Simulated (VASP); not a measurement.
A run of VASP 6.6.1:

File INCAR:

```
  PREC = Accurate
  ENCUT = 520
  EDIFF = 1E-7
  ISMEAR = -1
  SIGMA = 0.05
  LREAL = Auto
  LASPH = True
  NELM = 80
  ALGO = Normal
  ISIF = 2
  LWAVE = False
  LCHARG = False
  GGA = PE
  NBANDS = 40
```

File KPOINTS:

```
Automatic mesh
0
Gamma
  4 4 1
```

Contents of POSCAR:

```
Li
1.0
    6.9800000000      0.0000000000      0.0000000000
    3.4900000000      4.9356050000      0.0000000000
    0.0000000000      0.0000000000     20.4034080000
Li
17
Direct
   -0.2499999493      0.4999998987      0.0490114201
    0.2500000507      0.4999998987      0.0490114201
   -0.2500000000      1.0000000000      0.0490114201
    0.2500000000      1.0000000000      0.0490114201
    0.0005959152     -0.0021150396      0.1588697339
    0.5027346910     -0.0030117888      0.1624708480
    0.0022700422      0.4964550445      0.1598523639
    0.4999287754      0.4990705293      0.1643255872
   -0.2343791921      0.5016053756      0.2792142372
    0.2358116272      0.4958859147      0.2799904310
   -0.2436972232      1.0119087731      0.2744196460
    0.2448756507      0.9901916786      0.2746099083
    0.0202964027     -0.0291332066      0.3955603887
    0.5119722551     -0.0198149974      0.3813064955
    0.0083154256      0.4727817562      0.4103506630
    0.5173243685      0.4698504033      0.3893148145
    0.4036673137      0.8325731091      0.4997280356
```

Potentials or basis: VASP PAW PBE potentials, release 64 (Li_sv).

Launch:

```console
$ cat potpaw_PBE.64/Li_sv/POTCAR > POTCAR
$ mpirun -np 1 vasp_std > vasp.out
```

Hardware: 1 thread of Intel(R) Xeon(R) 6975P-C (Granite Rapids) (shared host).

Estimate the wall time of this run.

Wall time 12 min on 1 thread of Intel(R) Xeon(R) 6975P-C (Granite Rapids), with other jobs on the host, peak memory 0.79 GiB. Counts: scf iterations 22, k points 10.
